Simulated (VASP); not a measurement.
Set up this calculation in VASP 6.6.1, as the native input.

| Quantity | Value |
| --- | --- |
| Task | single point |
| Functional | PBE |
| Potentials or basis | VASP PAW PBE potentials, release 64 (Si) |
| Cutoff | 500 eV |
| k mesh | 14 × 14 × 14 |
| Occupations | gaussian, width 0.1 eV |
| Spin | non-collinear spin, zero start, spin-orbit coupling |
| Starting moments | [[0.0, 0.0, 0.0], [0.0, 0.0, 0.0]] μB |
| Dipole correction | no |
| Further INCAR settings | ALGO = Normal; EDIFF = 1e-06; NBANDS = 20 |

The structure of Si lies in POSCAR:

```
Si
1.0
    0.0000000000      2.7350468771      2.7350468771
    2.7350468771      0.0000000000      2.7350468771
    2.7350468771      2.7350468771      0.0000000000
Si
2
Direct
    0.7500000000      0.7500000000      0.7500000000
    0.5000000000      0.5000000000      0.5000000000
```

One way to write it, as run:

INCAR

```
SYSTEM = Si
PREC = Accurate
ENCUT = 500
EDIFF = 1E-6
ISMEAR = 0
SIGMA = 0.1
LREAL = .False.
LASPH = .True.
NELM = 200
ALGO = Normal
ISIF = 2
LWAVE = .False.
LCHARG = .False.
MAGMOM = 0 0 0 0 0 0
LORBIT = 11
LSORBIT = .True.
GGA_COMPAT = .False.
LORBMOM = .True.
GGA = PE
NBANDS = 20
```

KPOINTS

```
regular mesh
0
Gamma
  14 14 14
  0 0 0
```

Potentials or basis: VASP PAW PBE potentials, release 64 (Si).

Run with:

```bash
$ cat potpaw_PBE.64/Si/POTCAR > POTCAR
$ mpirun -np 1 vasp_ncl > vasp.out
```

It gave:

```yaml
Pressure: -0.1 GPa
Net_moment: 0.00 μB per cell
Valence_electrons_inside_the_program's_atomic_spheres: Si 1.68
```

Wall time 3.5 min on 1 thread of Oxide Virtual Turin-like Processor (shared host), peak memory 0.27 GiB.
